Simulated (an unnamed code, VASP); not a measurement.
# Hf3SiO8 in VASP and in the unnamed code

```
Hf Si O
1.0
    -2.49762    2.49762    4.98015
     2.49762   -2.49762    4.98015
     2.49762    2.49762   -4.98015
Hf Si O
3 1 8
Direct
  0.75000 0.25000 0.50000
  0.50000 0.50000 0.00000
  0.25000 0.75000 0.50000
  0.00000 0.00000 0.00000
  0.35994 0.35994 0.47847
  0.11853 0.64006 0.00000
  0.88147 0.88147 0.52153
  0.64006 0.11853 0.00000
  0.64006 0.64006 0.52153
  0.35994 0.88147 0.00000
  0.11853 0.11853 0.47847
  0.88147 0.35994 0.00000
```

Alike in both runs: functional PBE; k mesh 6 × 6 × 6; occupations gaussian, width 0.1 eV; no spin polarisation.

The unnamed code relaxed the structure, and its values are those at the end. VASP's run is a single point on that final structure, the one shown.

|  | VASP | unnamed code |
| --- | --- | --- |
| version | VASP 6.6.1 | unnamed code |
| potentials or method | VASP PAW PBE potentials, release 64 (Hf_pv, Si, O) | scalar-relativistic, plane waves, PAW |
| plane-wave cutoff (eV) | 520 | 420 |
| valence electrons in the cell | 82 | 130 |

VASP gave:

- gap on the k mesh at the Fermi level (eV): 0.38
- least direct gap on the mesh (eV): 0.38
- pressure (GPa): -2.8
- rms of the force components (eV/Å): 0.065

Question: What did the unnamed code give for the same quantities?

Answer: gap on the k mesh at the Fermi level (eV): 0.35; least direct gap on the mesh (eV): 0.35; pressure (GPa): 0.1; rms of the force components (eV/Å): 0.001.

VASP's potentials hold 82 valence electrons a cell and the unnamed code's 130, so a difference there can come from the potentials and not from the codes.

Neither program's run includes spin-orbit coupling.

Cost of the runs:

|  | VASP | unnamed code |
| --- | --- | --- |
| wall time | not given | 83 s |
| run on | 1 core | 1 thread |
| processor | AMD EPYC 7R43 (Zen 3) | Intel Xeon 6975P-C (Granite Rapids) |
| launch command | `mpirun -np 1 vasp_std > vasp.out` | `dft run input.yaml --threads 1 --pin off --max-ram 2560MiB --backend cpu --events-out ev --progress --plain --runs-dir out` |

Each run was timed once on a shared host, so it is rough. The unnamed code's time covers its whole relaxation, of 8 steps. The unnamed code was a development build.
